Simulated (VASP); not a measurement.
# NbAu3O4 (I-43m) in VASP: further runs

Aim: see how the results for NbAu3O4 move with the level of theory and the settings. Levels: PBEsol, r2SCAN+rVV10. Tasks: single point, relaxation of cell and atoms.

All numbers are computed with VASP 6.6.1; they aren't measurements. Logs are shortened: lines on timing, memory, paths and dates and some standing lists are left out, and cuts for length are marked.

### 1 The cell of the first run

It takes space group I-43m (No. 217, cubic). Conventional cell: a = 6.023 Å, b = 6.023 Å, c = 6.023 Å, α = 90.00°, β = 90.00°, γ = 90.00°. Nb (site symmetry -43m) has 4 O at 1.89 Å within 2.5 Å. Au (site symmetry -42m) has 8 O at 2.46 to 2.93 Å and 2 Nb at 3.01 Å and 4 Au at 3.01 Å within 3.3 Å. Within 2.5 Å of O (site symmetry 3m) lie 1 Nb at 1.89 Å and 3 Au at 2.46 Å.

### 2 Single point, PBEsol

Input file INCAR:

```
PREC = Accurate
ENCUT = 600
EDIFF = 1E-6
ISMEAR = -1
SIGMA = 0.03
LREAL = F
LASPH = T
NELM = 120
ALGO = Normal
ISIF = 2
LWAVE = F
LCHARG = T
GGA = PS
LELF = T
LVHAR = T
NBANDS = 45
GGA_COMPAT = F
```

Input file KPOINTS:

```
Automatic mesh
0
Gamma
  6 6 6
```

Input file POSCAR:

```
NbAu3O4
1.0
   -3.0113715123      3.0113715123      3.0113715123
    3.0113715123     -3.0113715123      3.0113715123
    3.0113715123      3.0113715123     -3.0113715123
Nb Au O
1 3 4
Direct
    0.0000000000      0.0000000000      0.0000000000
    0.0000000000      0.5000000000      0.5000000000
    0.5000000000      0.0000000000      0.5000000000
    0.5000000000      0.5000000000      0.0000000000
    0.3615173884      0.0000000000      0.0000000000
    0.0000000000      0.3615173884      0.0000000000
    0.0000000000      0.0000000000      0.3615173884
    0.6384826116      0.6384826116      0.6384826116
```

Potentials or basis: VASP PAW PBE potentials, release 64 (Nb_sv, Au, O).

On the command line:

```console
$ cat potpaw_PBE.64/Nb_sv/POTCAR potpaw_PBE.64/Au/POTCAR potpaw_PBE.64/O/POTCAR > POTCAR
$ mpirun -np 1 vasp_std > vasp.out
```

OUTCAR:

```text
PREC = Accurate
   ENCUT = 600
   EDIFF = 1E-6
   ISMEAR = -1
   LREAL = F
   LASPH = T
   NELM = 120
   ISIF = 2
   GGA = PS

 ion  position               nearest neighbor table
   1  0.000  0.000  0.000-   5 1.89   6 1.89   7 1.89   8 1.89   3 3.01   4 3.01   2 3.01   2 3.01
                             3 3.01   4 3.01
   2  0.000  0.500  0.500-   5 2.46   8 2.46   6 2.46   7 2.46   3 3.01   4 3.01   1 3.01   1 3.01
                             4 3.01   3 3.01
   3  0.500  0.000  0.500-   6 2.46   8 2.46   5 2.46   7 2.46   2 3.01   4 3.01   4 3.01   1 3.01
                             1 3.01   2 3.01
   4  0.500  0.500  0.000-   7 2.46   8 2.46   5 2.46   6 2.46   2 3.01   3 3.01   3 3.01   1 3.01
                             2 3.01   1 3.01
   5  0.362  0.000  0.000-   1 1.89   3 2.46   4 2.46   2 2.46
   6  0.000  0.362  0.000-   1 1.89   2 2.46   4 2.46   3 2.46
   7  0.000  0.000  0.362-   1 1.89   2 2.46   3 2.46   4 2.46
   8  0.638  0.638  0.638-   1 1.89   2 2.46   3 2.46   4 2.46

  LATTYP: Found a body centered cubic cell.
 ALAT       =     6.0227430246

  Lattice vectors:

 A1 = (  -3.0113715123,   3.0113715123,   3.0113715123)
 A2 = (   3.0113715123,  -3.0113715123,   3.0113715123)
 A3 = (   3.0113715123,   3.0113715123,  -3.0113715123)

Analysis of symmetry for initial positions (statically):
=====================================================================
 Subroutine PRICEL returns:
 Original cell was already a primitive cell.

 Routine SETGRP: Setting up the symmetry group for a
 body centered cubic supercell.

 Subroutine GETGRP returns: Found 24 space group operations
 (whereof 24 operations were pure point group operations)
 out of a pool of 48 trial point group operations.

The static configuration has the point symmetry T_d .

Analysis of symmetry for dynamics (positions and initial velocities):
=====================================================================
 Subroutine PRICEL returns:
 Original cell was already a primitive cell.

 Routine SETGRP: Setting up the symmetry group for a
 body centered cubic supercell.

 Subroutine GETGRP returns: Found 24 space group operations
 (whereof 24 operations were pure point group operations)
 out of a pool of 48 trial point group operations.

The dynamic configuration has the point symmetry T_d .

 Subroutine INISYM returns: Found 24 space group operations
 (whereof 24 operations are pure point group operations),
 and found     1 'primitive' translations

----------------------------------------------------------------------------------------

                                     Primitive cell

  volume of cell :     109.2328

  direct lattice vectors                    reciprocal lattice vectors
    -3.011371512  3.011371512  3.011371512     0.000000000  0.166037302  0.166037302
     3.011371512 -3.011371512  3.011371512     0.166037302  0.000000000  0.166037302
     3.011371512  3.011371512 -3.011371512     0.166037302  0.166037302  0.000000000

  length of vectors
     5.215848460  5.215848460  5.215848460     0.234812204  0.234812204  0.234812204

  position of ions in fractional coordinates (direct lattice)
     0.000000000  0.000000000  0.000000000
     0.000000000  0.500000000  0.500000000
     0.500000000  0.000000000  0.500000000
     0.500000000  0.500000000  0.000000000
     0.361517388  0.000000000  0.000000000
     0.000000000  0.361517388  0.000000000
     0.000000000  0.000000000  0.361517388
     0.638482612  0.638482612  0.638482612

  ion indices of the primitive-cell ions
   primitive index   ion index
                 1           1
                 2           2
                 3           3
                 4           4
                 5           5
                 6           6
                 7           7
                 8           8

----------------------------------------------------------------------------------------

 KPOINTS: Automatic mesh

Automatic generation of k-mesh.
 Grid dimensions read from file:
 generate k-points for:    6    6    6

 Generating k-lattice:

  Cartesian coordinates                     Fractional coordinates (reciprocal lattice)
     0.000000000  0.027672884  0.027672884     0.166666667  0.000000000  0.000000000
     0.027672884  0.000000000  0.027672884     0.000000000  0.166666667  0.000000000
     0.027672884  0.027672884  0.000000000     0.000000000  0.000000000  0.166666667

  Length of vectors
     0.039135367  0.039135367  0.039135367

  Shift w.r.t. Gamma in fractional coordinates (k-lattice)
     0.000000000  0.000000000  0.000000000

 Subroutine IBZKPT returns following result:
 ===========================================

 Found     16 irreducible k-points:

 Following reciprocal coordinates:
            Coordinates               Weight
  0.000000  0.000000  0.000000      1.000000
  0.166667  0.000000  0.000000     12.000000
  0.333333  0.000000  0.000000     12.000000
[... 34 lines left out ...]
   PSTRESS=    0.0 pullay stress
   NELECT =      70.0000    total number of electrons
   NUPDOWN=      -1.0000    fix difference up-down
   EMIN   =  10.00;   EMAX   =-10.00  energy-range for DOS
   EFERMI =   0.00;   METHOD = LEGACY
   ISMEAR =    -1;   SIGMA  =   0.03  broadening in eV -4-tet -1-fermi 0-gaus
   EFERMI_NEDOS =   21; number of points for ismear=-14 and -15
   IALGO  =     38    algorithm
   IMIX   =      4    mixing-type and parameters
     AMIX     =   0.40;   BMIX     =  1.00
     AMIX_MAG =   1.60;   BMIX_MAG =  1.00
  volume/ion in A,a.u.               =      13.65        92.14
  Fermi-wavevector in a.u.,A,eV,Ry     =   1.411421  2.667199 27.104284  1.992109
  Thomas-Fermi vector in A             =   2.533274
   LORBIT       =      0    0 simple, 1 ext, 2 COOP (PROOUT), +10 PAW based schemes
   GGA     = PS    functional components
   LHFCALC =     F    Hartree Fock is set to
   AEXX    =    0.0000 exact exchange contribution
   IVDW    =     0    specifies the selected vdW correction
   LEPSILON=     F    determine dielectric tensor
   LRPA    =     F    only Hartree local field effects (RPA)
 non-spin polarized calculation
  energy-cutoff  :      600.00
  volume of cell :      109.23
 maximum number of plane-waves:      3660
 NGX is ok and might be reduce to    42
   NGX = 21   NGY = 21   NGZ = 21

 number of electron      69.9999998 magnetization

 Free energy of the ion-electron system (eV)
  ---------------------------------------------------
  ext. energy  EPLUGINS =         0.00000000
  ---------------------------------------------------
  free energy    TOTEN  =       -48.40141444 eV

  energy without entropy =      -48.38794064  energy(sigma->0) =      -48.39467754

 E-fermi :   5.8551     XC(G=0): -11.9172

 val. band max:        5.8417621602   @ k =   0.3333   0.1667   0.1667
 cond. band min:       5.8593565828   @ k =  -0.1667   0.1667   0.1667
 fundamental gap:      0.0175944226
 Fermi energy:         5.8550979917

 k-point     1 :       0.0000    0.0000    0.0000
  band No.  band energies     occupation
      1     -49.3985      2.00000
      2     -25.7687      2.00000
      3     -25.7687      2.00000
      4     -25.7687      2.00000
      5     -12.2689      2.00000
      6     -11.4185      2.00000
[... 37 lines left out ...]
     44      12.9408      0.00000
     45      12.9408      0.00000

 k-point     2 :       0.1667    0.0000    0.0000
  band No.  band energies     occupation
      1     -49.3985      2.00000
      2     -25.7709      2.00000
      3     -25.7696      2.00000
      4     -25.7694      2.00000
      5     -12.1994      2.00000
      6     -11.4296      2.00000
[... 37 lines left out ...]
     44      12.6947      0.00000
     45      13.5791      0.00000

 k-point     3 :       0.3333    0.0000    0.0000
  band No.  band energies     occupation
      1     -49.3984      2.00000
      2     -25.7752      2.00000
      3     -25.7711      2.00000
      4     -25.7707      2.00000
      5     -12.0364      2.00000
      6     -11.4793      2.00000
[... 613 lines left out ...]
     44      11.6819      0.00000
     45      12.2858      0.00000

 k-point    16 :       0.5000    0.5000    0.5000
  band No.  band energies     occupation
      1     -49.3984      2.00000
      2     -25.7734      2.00000
      3     -25.7734      2.00000
      4     -25.7734      2.00000
      5     -11.7133      2.00000
      6     -11.4666      2.00000
[... 37 lines left out ...]
     44      11.6890      0.00000
     45      11.6890      0.00000

------------------------ aborting loop because EDIFF is reached ----------------------------------------

  FORCE on cell =-STRESS in cart. coord.  units (eV):
  Direction    XX          YY          ZZ          XY          YZ          ZX
  --------------------------------------------------------------------------------------
  -------------------------------------------------------------------------------------
  Total       -0.1135183     -0.1135183     -0.1135183     -0.0000000      0.0000000     -0.0000000
  in kB       -1.6650356     -1.6650356     -1.6650356     -0.0000000      0.0000000     -0.0000000
  external PRESSURE =      -1.6650356 kB  Pullay stress =       0.0000000 kB

 VOLUME and BASIS-vectors are now :
 -----------------------------------------------------------------------------
  energy-cutoff  :      600.00
  volume of cell :      109.23
      direct lattice vectors                 reciprocal lattice vectors
    -3.011371512  3.011371512  3.011371512     0.000000000  0.166037302  0.166037302
     3.011371512 -3.011371512  3.011371512     0.166037302  0.000000000  0.166037302
     3.011371512  3.011371512 -3.011371512     0.166037302  0.166037302  0.000000000

 POSITION                                       TOTAL-FORCE (eV/Angst)
 -----------------------------------------------------------------------------------
      0.00000      0.00000      0.00000         0.000000     -0.000000      0.000000
      3.01137      0.00000      0.00000         0.000000     -0.000000      0.000000
      0.00000      3.01137      0.00000        -0.000000     -0.000000     -0.000000
      0.00000      0.00000      3.01137         0.000000     -0.000000     -0.000000
     -1.08866      1.08866      1.08866        -0.019925      0.019925      0.019925
      1.08866     -1.08866      1.08866         0.019925     -0.019925      0.019925
      1.08866      1.08866     -1.08866         0.019925      0.019925     -0.019925
      1.92271      1.92271      1.92271        -0.019925     -0.019925     -0.019925
 -----------------------------------------------------------------------------------
    total drift:                               -0.000001     -0.000001     -0.000001

  FREE ENERGIE OF THE ION-ELECTRON SYSTEM (eV)
  ---------------------------------------------------
  free  energy   TOTEN  =       -48.4014144383 eV

  energy  without entropy=      -48.3879406391  energy(sigma->0) =      -48.39467754
```

It took 75 s on 1 thread of Intel Xeon 6975P-C (Granite Rapids), shared host; peak memory 0.3 GiB.

What came out:

```
Free energy            : -48.4014 eV
Pressure               : -0.2 GPa
Largest force          : 0.035 eV/Å
Band gap on the k mesh : zero (bands 35 and 36 overlap by 0.30 eV)
```

Forces on the atoms (eV/Å):
```
Nb   0.000  0.000  0.000
Au   0.000  0.000  0.000
Au   0.000  0.000  0.000
Au   0.000  0.000  0.000
O   -0.020  0.020  0.020
O    0.020 -0.020  0.020
O    0.020  0.020 -0.020
O   -0.020 -0.020 -0.020
```

Caveat: the PAW data sets were made with another functional, which shifts forces and pressure a little; spin-orbit coupling is left out, which moves the levels of the heavy elements.

### 3 Single point, r2SCAN+rVV10

This run uses another cell than the first one, of 13.88 Å³/atom.

Input file POSCAR:

```
NbAu3O4
1.0
   -3.0276261152      3.0276261152      3.0276261152
    3.0276261152     -3.0276261152      3.0276261152
    3.0276261152      3.0276261152     -3.0276261152
Nb Au O
1 3 4
Direct
    0.0000000000      0.0000000000      0.0000000000
    0.0000000000      0.5000000000      0.5000000000
    0.5000000000      0.0000000000      0.5000000000
    0.5000000000      0.5000000000      0.0000000000
    0.3587118165      0.0000000000      0.0000000000
    0.0000000000      0.3587118165      0.0000000000
    0.0000000000      0.0000000000      0.3587118165
    0.6412881835      0.6412881835      0.6412881835
```

Input file INCAR.step1:

```
PREC = Accurate
ENCUT = 660
ISMEAR = -1
SIGMA = 0.03
LREAL = F
LASPH = T
NELM = 120
NBANDS = 45
GGA = PE
ALGO = Normal
EDIFF = 1E-5
LWAVE = T
LCHARG = F
GGA_COMPAT = F
```

Input file INCAR.step2:

```
PREC = Accurate
ENCUT = 660
EDIFF = 1E-6
ISMEAR = -1
SIGMA = 0.03
LREAL = F
LASPH = T
NELM = 120
ALGO = Normal
ISIF = 2
LWAVE = F
LCHARG = T
METAGGA = R2SCAN
LMIXTAU = T
LUSE_VDW = T
IVDW_NL = 2
BPARAM = 11.95
CPARAM = 0.0093
LELF = T
LVHAR = T
NBANDS = 45
ISTART = 1
GGA_COMPAT = F
```

KPOINTS is that of step 2.

Potentials or basis: VASP PAW PBE potentials, release 64 (Nb_sv, Au, O).

On the command line:

```console
$ cat potpaw_PBE.64/Nb_sv/POTCAR potpaw_PBE.64/Au/POTCAR potpaw_PBE.64/O/POTCAR > POTCAR
$ cp INCAR.step1 INCAR
$ mpirun -np 1 vasp_std > vasp.out
$ cp INCAR.step2 INCAR
$ mpirun -np 1 vasp_std > vasp.out
```

Run time: 6.1 min. Hardware: 1 thread of Intel Xeon 6975P-C (Granite Rapids), shared host; peak memory 0.79 GiB.

Results (log left out):

| Quantity | Value |
| --- | --- |
| Free energy | -204.7012 eV |
| Pressure | 0.5 GPa |
| Largest force | 0.051 eV/Å |
| Band gap on the k mesh | zero (bands 35 and 36 overlap by 0.31 eV) |

Forces in eV/Å, atoms in the order of the input:
```
Nb   0.000  0.000  0.000
Au   0.000  0.000  0.000
Au   0.000  0.000  0.000
Au   0.000  0.000  0.000
O   -0.030  0.030  0.030
O    0.030 -0.030  0.030
O    0.030  0.030 -0.030
O   -0.030 -0.030 -0.030
```

Levels at points of the mesh, in eV from the Fermi level:
| k point | band 31 | band 32 | band 33 | band 34 | band 35 | band 36 | band 37 | band 38 | band 39 | band 40 |
| --- | --- | --- | --- | --- | --- | --- | --- | --- | --- | --- |
| (0.00, 0.00, 0.00) | -0.93 | -0.93 | -0.93 | -0.50 | -0.50 | -0.33 | 3.63 | 3.63 | 4.57 | 4.57 |
| (0.50, 0.00, 0.00) | -1.15 | -1.02 | -0.23 | -0.17 | -0.08 | 2.14 | 2.29 | 3.67 | 3.84 | 4.08 |
| (0.50, 0.50, 0.50) | -0.51 | -0.51 | -0.51 | -0.29 | -0.29 | 3.55 | 3.55 | 4.39 | 4.39 | 5.51 |

Caveat: the PAW data sets were made with another functional, which shifts forces and pressure a little; spin-orbit coupling is left out, which moves the levels of the heavy elements.

### 4 Relaxation of cell and atoms, PBEsol

This run uses another cell than the first one, of 14.37 Å³/atom.

Input file INCAR:

```
SYSTEM = NbAu3O4
  PREC = Accurate
  ENCUT = 600
  EDIFF = 1E-7
  ISMEAR = -1
  SIGMA = 0.03
  LREAL = .False.
  LASPH = .True.
  NELM = 120
  ALGO = Normal
  ISIF = 3
  LWAVE = .False.
  LCHARG = .False.
  GGA = PS
  IBRION = 2
  NSW = 100
  EDIFFG = -0.01
  GGA_COMPAT = .False.
  NELMIN = 4
```

Input file KPOINTS:

```
regular mesh
0
Gamma
  6 6 6
  0 0 0
```

Input file POSCAR:

```
NbAu3O4
1.0
   -3.0632004800      3.0632004800      3.0632004800
    3.0632004800     -3.0632004800      3.0632004800
    3.0632004800      3.0632004800     -3.0632004800
Nb Au O
1 3 4
Direct
    0.0000000000      0.0000000000      0.0000000000
    0.0000000000      0.5000000000      0.5000000000
    0.5000000000      0.0000000000      0.5000000000
    0.5000000000      0.5000000000      0.0000000000
    0.3421707700      0.0000000000      0.0000000000
    0.0000000000      0.3421707700      0.0000000000
    0.0000000000      0.0000000000      0.3421707700
    0.6578292300      0.6578292300      0.6578292300
```

On the command line:

```console
$ cat potpaw_PBE.64/Nb_sv/POTCAR potpaw_PBE.64/Au/POTCAR potpaw_PBE.64/O/POTCAR > POTCAR
$ mpirun -np 1 vasp_std > vasp.out
```

Run time: 6.4 min. Hardware: 1 thread of Intel Xeon 6975P-C (Granite Rapids), shared host; peak memory 0.33 GiB.

Results (log left out):

```
Free energy                           : -48.4103 eV
Relaxed volume                        : 13.59 Å³/atom
Relaxed cell                          : a = 5.208 Å, b = 5.208 Å, c = 5.208 Å, α = 109.47°, β = 109.47°, γ = 109.47°
Space group after relaxing (to 0.1 Å) : I-43m (No. 217)
Energy gained by relaxing             : 50.8 meV/atom
Ionic steps                           : 8
Pressure after relaxing               : 0.1 GPa
Band gap on the k mesh                : zero (bands 35 and 36 overlap by 0.30 eV)
```

Forces on the atoms (eV/Å):
```
Nb   0.000  0.000  0.000
Au   0.000  0.000  0.000
Au   0.000  0.000  0.000
Au   0.000  0.000  0.000
O    0.001 -0.001 -0.001
O   -0.001  0.001 -0.001
O   -0.001 -0.001  0.001
O    0.001  0.001  0.001
```

The path:
| step | energy change (eV) | largest force (eV/Å) | pressure (GPa) | volume (Å³) |
| --- | --- | --- | --- | --- |
| 1 | 0.0000 | 2.4130 | 3.80 | 114.97 |
| 2 | 0.2089 | 1.8298 | -14.04 | 120.74 |
| 3 | -0.2394 | 0.3065 | -4.62 | 117.23 |
| 4 | -0.3789 | 0.1950 | -1.76 | 112.01 |
| 5 | -0.4052 | 0.1392 | 0.56 | 108.84 |
| 6 | -0.4051 | 0.1365 | 0.69 | 108.67 |
| 7 | -0.4033 | 0.2070 | -0.83 | 108.89 |
| 8 | -0.4065 | 0.0024 | 0.08 | 108.76 |

Final structure:
```
Nb Au O
1.0
    -3.00702    3.00702    3.00702
     3.00702   -3.00702    3.00702
     3.00702    3.00702   -3.00702
Nb Au O
1 3 4
Direct
  0.00000 0.00000 0.00000
  0.00000 0.50000 0.50000
  0.50000 0.00000 0.50000
  0.50000 0.50000 0.00000
  0.36231 0.00000 0.00000
  0.00000 0.36231 0.00000
  0.00000 0.00000 0.36231
  0.63769 0.63769 0.63769
```

Levels at points of the mesh, in eV from the Fermi level:
| k point | band 33 | band 34 | band 35 | band 36 | band 37 | band 38 |
| --- | --- | --- | --- | --- | --- | --- |
| (0.00, 0.00, 0.00) | -0.95 | -0.52 | -0.52 | -0.32 | 3.19 | 3.19 |
| (0.50, 0.00, 0.00) | -0.23 | -0.16 | -0.07 | 1.83 | 2.03 | 3.22 |
| (0.50, 0.50, 0.50) | -0.49 | -0.28 | -0.28 | 3.27 | 3.27 | 4.00 |

Caveat: the PAW data sets were made with another functional, which shifts forces and pressure a little; spin-orbit coupling is left out, which moves the levels of the heavy elements.

### 5 Overview

```csv
task,level,cell,cutoff (eV),gap on the mesh (eV),pressure (GPa),largest force (eV/Å)
single point,PBEsol,"a = 5.216 Å, angles 109.5°, 8 atoms, atomic positions A",600,none,-0.2,0.03
single point,r2SCAN+rVV10,"a = 5.244 Å, angles 109.5°, 8 atoms, atomic positions B",660,none,0.5,0.05
relaxation of cell and atoms,PBEsol,"relaxed from a = 5.306 Å, angles 109.5°, 8 atoms, atomic positions C",600,none,0.1,-
```

Alike in all rows: potentials or basis VASP PAW PBE potentials, release 64 (Nb_sv, Au, O); no spin polarisation; k mesh 6 × 6 × 6; smearing fermi-dirac 0.03 eV.

Caveats: the PAW data sets were made with another functional, which shifts forces and pressure a little; spin-orbit coupling is left out, which moves the levels of the heavy elements.

Absolute energies hang on the potentials; compare differences alone.
